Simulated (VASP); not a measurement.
# CoSn (P6/mmm) in VASP: further runs

Runs on CoSn. Level: PBE. Tasks: single point.

Everything below comes from runs of VASP 6.6.1. Logs are shortened: lines on timing, memory, paths and dates and some standing lists are left out, and cuts for length are marked.

### 1 The cell of the first run

Symmetry: P6/mmm, No. 191, hexagonal system. The conventional cell has a = 5.349 Å, b = 5.349 Å, c = 4.272 Å, α = 90.00°, β = 90.00°, γ = 120.00°. Co (site symmetry mmm) has 6 Sn at 2.64 to 2.67 Å and 4 Co at 2.67 Å within 3.5 Å. Within 3.5 Å of Sn (site symmetry -6m2) lie 6 Co at 2.64 Å and 3 Sn at 3.09 Å. Sn (site symmetry 6/mmm) has 6 Co at 2.67 Å within 3.5 Å.

### 2 Single point, PBE (17.64 Å³/atom)

INCAR reads:

```
PREC = Accurate
ENCUT = 600
EDIFF = 1E-6
ISMEAR = 0
SIGMA = 0.1
LREAL = F
LASPH = T
NELM = 120
ALGO = Normal
ISIF = 2
LWAVE = F
LCHARG = F
GGA = PE
NBANDS = 44
GGA_COMPAT = F
```

KPOINTS reads:

```
regular mesh
0
Gamma
  12 12 8
```

POSCAR reads:

```
CoSn
1.0
    5.3490298507      0.0000000000      0.0000000000
   -2.6745149254      4.6323957363      0.0000000000
    0.0000000000      0.0000000000      4.2721744359
Co Sn
3 3
Direct
    0.0000000000      0.5000000000      0.0000000000
    0.5000000000      0.5000000000      0.0000000000
    0.5000000000      0.0000000000      0.0000000000
    0.6666666667      0.3333333333      0.5000000000
    0.3333333333      0.6666666667      0.5000000000
    0.0000000000      0.0000000000      0.0000000000
```

Potentials or basis: VASP PAW PBE potentials, release 64 (Co, Sn_d).

On the command line:

```
cat potpaw_PBE.64/Co/POTCAR potpaw_PBE.64/Sn_d/POTCAR > POTCAR
mpirun -np 1 vasp_std > vasp.out
```

OUTCAR:

```text
PREC = Accurate
   ENCUT = 600
   EDIFF = 1E-6
   ISMEAR = 0
   LREAL = F
   LASPH = T
   NELM = 120
   ISIF = 2
   GGA = PE

 ion  position               nearest neighbor table
   1  0.000  0.500  0.000-   4 2.64   5 2.64   4 2.64   5 2.64   3 2.67   3 2.67   2 2.67   2 2.67
                             6 2.67   6 2.67
   2  0.500  0.500  0.000-   4 2.64   5 2.64   4 2.64   5 2.64   6 2.67   6 2.67   1 2.67   1 2.67
                             3 2.67   3 2.67
   3  0.500  0.000  0.000-   4 2.64   5 2.64   4 2.64   5 2.64   1 2.67   1 2.67   6 2.67   6 2.67
                             2 2.67   2 2.67
   4  0.667  0.333  0.500-   1 2.64   1 2.64   3 2.64   3 2.64   2 2.64   2 2.64   5 3.09   5 3.09
                             5 3.09   6 3.76   6 3.76   6 3.76   6 3.76   6 3.76   6 3.76
   5  0.333  0.667  0.500-   1 2.64   1 2.64   3 2.64   3 2.64   2 2.64   2 2.64   4 3.09   4 3.09
                             4 3.09   6 3.76   6 3.76   6 3.76   6 3.76   6 3.76   6 3.76
   6  0.000  0.000  0.000-   2 2.67   2 2.67   3 2.67   3 2.67   1 2.67   1 2.67   5 3.76   4 3.76
                             5 3.76   4 3.76   4 3.76   5 3.76   5 3.76   4 3.76   5 3.76   5 3.76

  LATTYP: Found a hexagonal cell.
 ALAT       =     5.3490298507
 C/A-ratio  =     0.7986821078

  Lattice vectors:

 A1 = (   5.3490298507,   0.0000000000,   0.0000000000)
 A2 = (  -2.6745149254,   4.6323957363,   0.0000000000)
 A3 = (   0.0000000000,   0.0000000000,   4.2721744359)

Analysis of symmetry for initial positions (statically):
=====================================================================
 Subroutine PRICEL returns:
 Original cell was already a primitive cell.

 Routine SETGRP: Setting up the symmetry group for a
 hexagonal supercell.

 Subroutine GETGRP returns: Found 24 space group operations
 (whereof 24 operations were pure point group operations)
 out of a pool of 24 trial point group operations.

The static configuration has the point symmetry D_6h.

Analysis of symmetry for dynamics (positions and initial velocities):
=====================================================================
 Subroutine PRICEL returns:
 Original cell was already a primitive cell.

 Routine SETGRP: Setting up the symmetry group for a
 hexagonal supercell.

 Subroutine GETGRP returns: Found 24 space group operations
 (whereof 24 operations were pure point group operations)
 out of a pool of 24 trial point group operations.

The dynamic configuration has the point symmetry D_6h.

 Subroutine INISYM returns: Found 24 space group operations
 (whereof 24 operations are pure point group operations),
[... 103 lines left out ...]
   NELM   =    120;   NELMIN=  2; NELMDL= -5     # of ELM steps
   EDIFF  = 0.1E-05   stopping-criterion for ELM
   LREAL  =      F    real-space projection
   EDIFFG = 0.1E-04   stopping-criterion for IOM
   NSW    =      0    number of steps for IOM
   IBRION =     -1    ionic relax: 0-MD 1-quasi-New 2-CG
   NFREE  =      0    steps in history (QN), initial steepest desc. (CG)
   ISIF   =      2    stress and relaxation
   ISYM   =      2    0-nonsym 1-usesym 2-fastsym
   POTIM  = 0.5000    time-step for ionic-motion
   TEBEG  =    0.0;   TEEND  =   0.0 temperature during run
   PSTRESS=    0.0 pullay stress
   NELECT =      69.0000    total number of electrons
   NUPDOWN=      -1.0000    fix difference up-down
   EMIN   =  10.00;   EMAX   =-10.00  energy-range for DOS
   EFERMI =   0.00;   METHOD = LEGACY
   ISMEAR =     0;   SIGMA  =   0.10  broadening in eV -4-tet -1-fermi 0-gaus
   EFERMI_NEDOS =   21; number of points for ismear=-14 and -15
   IALGO  =     38    algorithm
   IMIX   =      4    mixing-type and parameters
     AMIX     =   0.40;   BMIX     =  1.00
     AMIX_MAG =   1.60;   BMIX_MAG =  1.00
  volume/ion in A,a.u.               =      17.64       119.06
  Fermi-wavevector in a.u.,A,eV,Ry     =   1.419432  2.682338 27.412851  2.014788
  Thomas-Fermi vector in A             =   2.540453
   LORBIT       =      0    0 simple, 1 ext, 2 COOP (PROOUT), +10 PAW based schemes
   GGA     = PE    functional components
   LHFCALC =     F    Hartree Fock is set to
   AEXX    =    0.0000 exact exchange contribution
   IVDW    =     0    specifies the selected vdW correction
   LEPSILON=     F    determine dielectric tensor
   LRPA    =     F    only Hartree local field effects (RPA)
 non-spin polarized calculation
 Gauss-broadening in eV      SIGMA  =   0.10
  energy-cutoff  :      600.00
  volume of cell :      105.86
 maximum number of plane-waves:      3569
 NGX is ok and might be reduce to    48
   NGX = 21   NGY = 21   NGZ = 17

 number of electron      68.9999996 magnetization

 Free energy of the ion-electron system (eV)
  ---------------------------------------------------
  ext. energy  EPLUGINS =         0.00000000
  ---------------------------------------------------
  free energy    TOTEN  =       -33.22372226 eV

  energy without entropy =      -33.21068345  energy(sigma->0) =      -33.21720285

 E-fermi :   9.3480     XC(G=0): -11.5500

 val. band max:        9.3285994008   @ k =   0.3333   0.0000   0.1250
 cond. band min:       9.3756318699   @ k =   0.2500   0.0000   0.0000
 fundamental gap:      0.0470324691
 Fermi energy:         9.3479887521

 k-point     1 :       0.0000    0.0000    0.0000
  band No.  band energies     occupation
      1     -12.1548      2.00000
      2     -12.0451      2.00000
      3     -12.0451      2.00000
      4     -11.9968      2.00000
      5     -11.9968      2.00000
      6     -11.8943      2.00000
[... 1117 lines left out ...]
     43      14.0675      0.00000
     44      15.5471      0.00000

 [... further k-points ...]
[... 5 lines left out ...]
  --------------------------------------------------------------------------------------
  -------------------------------------------------------------------------------------
  Total       -2.3353829     -2.3353829     -2.3834336      0.0000000      0.0000000      0.0000000
  in kB      -35.3458985    -35.3458985    -36.0731438      0.0000000      0.0000000      0.0000000
  external PRESSURE =     -35.5883136 kB  Pullay stress =       0.0000000 kB

 VOLUME and BASIS-vectors are now :
 -----------------------------------------------------------------------------
  energy-cutoff  :      600.00
  volume of cell :      105.86
      direct lattice vectors                 reciprocal lattice vectors
     5.349029851  0.000000000  0.000000000     0.186949789  0.107935511  0.000000000
    -2.674514925  4.632395736  0.000000000     0.000000000  0.215871022  0.000000000
     0.000000000  0.000000000  4.272174436     0.000000000  0.000000000  0.234072839

 POSITION                                       TOTAL-FORCE (eV/Angst)
 -----------------------------------------------------------------------------------
     -1.33726      2.31620      0.00000        -0.000000      0.000000      0.000000
      1.33726      2.31620      0.00000         0.000000      0.000000      0.000000
      2.67451      0.00000      0.00000        -0.000000      0.000000      0.000000
      2.67451      1.54413      2.13609         0.000000     -0.000000      0.000000
     -0.00000      3.08826      2.13609        -0.000000      0.000000     -0.000000
      0.00000      0.00000      0.00000        -0.000000      0.000000      0.000000
 -----------------------------------------------------------------------------------
    total drift:                               -0.000000      0.000000      0.000000

  FREE ENERGIE OF THE ION-ELECTRON SYSTEM (eV)
  ---------------------------------------------------
  free  energy   TOTEN  =       -33.2237222568 eV

  energy  without entropy=      -33.2106834531  energy(sigma->0) =      -33.21720285
```

Run time: 6.7 min. Hardware: 1 thread of Intel Xeon Platinum 8488C (Sapphire Rapids), shared host; peak memory 0.57 GiB.

What came out:

- Free energy: -33.2237 eV
- Pressure: -3.6 GPa
- Band gap on the k mesh: zero (an odd number of electrons rules out a gap without spin polarisation)

Caveat: the cell stands under tension; spin-orbit coupling is left out, which moves the levels of the heavy elements; the run has no spin polarisation. Spin polarisation is off, so any magnetic state and its effect on volume and gap are missing.

### 3 Single point, PBE (18.16 Å³/atom)

This run uses another cell than the first one, of 18.16 Å³/atom.

INCAR reads:

```
SYSTEM = CoSn
PREC = Accurate
ENCUT = 600
EDIFF = 1E-6
ISMEAR = 0
SIGMA = 0.1
LREAL = .FALSE.
LASPH = .TRUE.
NELM = 120
ALGO = Normal
ISIF = 2
LWAVE = .FALSE.
LCHARG = .FALSE.
GGA = PE
NBANDS = 44
GGA_COMPAT = .FALSE.
```

KPOINTS reads:

```
regular mesh
0
G
  12 12 8
  0 0 0
```

POSCAR, as its differences from that of step 2:

```diff
@@ -2,5 +2,5 @@
 1.0
-    5.3490298507      0.0000000000      0.0000000000
-   -2.6745149254      4.6323957363      0.0000000000
-    0.0000000000      0.0000000000      4.2721744359
+    5.4004659854      0.0000000000      0.0000000000
+   -2.7002329927      4.6769407356      0.0000000000
+    0.0000000000      0.0000000000      4.3132555564
 Co Sn
```

Potentials or basis: VASP PAW PBE potentials, release 64 (Co, Sn_d).

On the command line:

```
cat potpaw_PBE.64/Co/POTCAR potpaw_PBE.64/Sn_d/POTCAR > POTCAR
mpirun -np 1 vasp_std > vasp.out
```

It took 6.3 min on 1 thread of Intel Xeon Platinum 8488C (Sapphire Rapids), shared host; peak memory 0.58 GiB.

The run converged. Its results:

| Item | Value |
| --- | --- |
| Free energy | -33.1265 eV |
| Pressure | -6.5 GPa |
| Band gap on the k mesh | zero (an odd number of electrons rules out a gap without spin polarisation) |

Levels at points of the mesh, in eV from the Fermi level:
| k point | band 30 | band 31 | band 32 | band 33 | band 34 | band 35 | band 36 | band 37 | band 38 | band 39 |
| --- | --- | --- | --- | --- | --- | --- | --- | --- | --- | --- |
| (0.00, 0.00, 0.00) | -0.39 | -0.39 | -0.39 | -0.36 | -0.36 | 0.46 | 0.47 | 1.25 | 1.25 | 2.77 |
| (0.50, 0.00, 0.00) | -0.83 | -0.58 | -0.37 | -0.37 | 0.66 | 0.95 | 1.46 | 1.69 | 2.15 | 3.09 |
| (0.00, 0.00, 0.50) | -0.84 | -0.84 | -0.44 | -0.44 | -0.44 | -0.36 | -0.36 | -0.08 | 0.46 | 0.95 |
| (0.50, 0.00, 0.50) | -1.07 | -0.85 | -0.63 | -0.44 | -0.38 | -0.35 | -0.15 | 0.43 | 1.14 | 3.61 |

Caveat: the cell stands under tension; spin-orbit coupling is left out, which moves the levels of the heavy elements; the run has no spin polarisation.
